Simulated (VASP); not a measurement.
Here is a VASP 6.6.1 calculation.

The input INCAR:

```
PREC = Accurate
ENCUT = 600
EDIFF = 1E-6
ISMEAR = 0
SIGMA = 0.1
LREAL = False
LASPH = True
NELM = 120
ALGO = Normal
ISIF = 2
LWAVE = False
LCHARG = False
GGA = PE
NBANDS = 18
GGA_COMPAT = False
```

Contents of KPOINTS:

```
regular mesh
0
Gamma
  6 6 4
```

POSCAR

```
NaHfO
1.0
    3.0454376363      0.0000000000      0.0000000000
    0.0000000000      3.0454376363      0.0000000000
    0.0000000000      0.0000000000      5.8063621371
Na Hf O
1 1 1
Direct
    0.5000000000      0.5000000000      0.5000000000
    0.5000000000      0.5000000000      0.0000000000
    0.0000000000      0.0000000000      0.5000000000
```

Potentials or basis: VASP PAW PBE potentials, release 64 (Na_pv, Hf_pv, O).

The run is started by

```bash
$ cat potpaw_PBE.64/Na_pv/POTCAR potpaw_PBE.64/Hf_pv/POTCAR potpaw_PBE.64/O/POTCAR > POTCAR
$ mpirun -np 1 vasp_std > vasp.out
```

Task: Predict the pressure.

Result: 0.0 GPa.

Task: Predict the band gap on the k mesh.

Result: Zero (an odd number of electrons rules out a gap without spin polarisation).

Caveat: spin-orbit coupling is left out, which moves the levels of the heavy elements.

Cost: the PBE single point behind this (3 atoms in its input) took 40 s of wall time on one MPI rank of Intel Xeon (Emerald Rapids). The host was shared, so the time is rough.
